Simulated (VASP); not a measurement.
A run of VASP 6.6.1 is set up as follows.

Contents of POSCAR:

```
NaF
1.0
    3.1775543043      0.0000000000      0.0000000000
   -1.5887771521      2.7518427494      0.0000000000
    0.0000000000      0.0000000000      5.5676310051
Na F
2 2
Direct
    0.0000000000      0.0000000000      0.0000000000
    0.0000000000      0.0000000000      0.5000000000
    0.3333333333      0.6666666667      0.2500000000
    0.6666666667      0.3333333333      0.7500000000
```

File INCAR.step1:

```
SYSTEM = NaF
PREC = Accurate
ENCUT = 520
EDIFF = 1E-5
ISMEAR = 0
SIGMA = 0.01
LREAL = .False.
LASPH = .True.
NELM = 100
ALGO = Normal
ISIF = 2
LWAVE = .True.
LCHARG = .False.
GGA = PE
NBANDS = 22
```

INCAR.step2

```
SYSTEM = NaF
PREC = Accurate
ENCUT = 520
EDIFF = 1E-6
ISMEAR = 0
SIGMA = 0.01
LREAL = .False.
LASPH = .True.
NELM = 100
ALGO = Normal
ISIF = 2
LWAVE = .False.
LCHARG = .False.
GGA = PE
LHFCALC = .True.
AEXX = 0.25
PRECFOCK = Normal
ISTART = 1
NBANDS = 22
```

KPOINTS

```
regular mesh
0
Gamma
  6 6 2
  0 0 0
```

Potentials or basis: VASP PAW PBE potentials, release 64 (Na_pv, F).

Command:

```console
$ cat potpaw_PBE.64/Na_pv/POTCAR potpaw_PBE.64/F/POTCAR > POTCAR
$ cp INCAR.step1 INCAR
$ mpirun -np 1 vasp_std > vasp.out
$ cp INCAR.step2 INCAR
$ mpirun -np 1 vasp_std > vasp.out
```

Task: Estimate the band gap on the k mesh.

Result: 9.28 eV.

Task: What does it give for the pressure?

Result: 1.5 GPa.

Caveat: the k points lie up to 0.56 Å⁻¹ apart; the PAW data sets were made with another functional, which shifts forces and pressure a little.

The PBE0 single point behind this (4 atoms in its input) took 14 min (wall time) on one MPI rank of Intel Xeon Platinum 8488C (Sapphire Rapids). The host was shared with other jobs, which can slow a run.
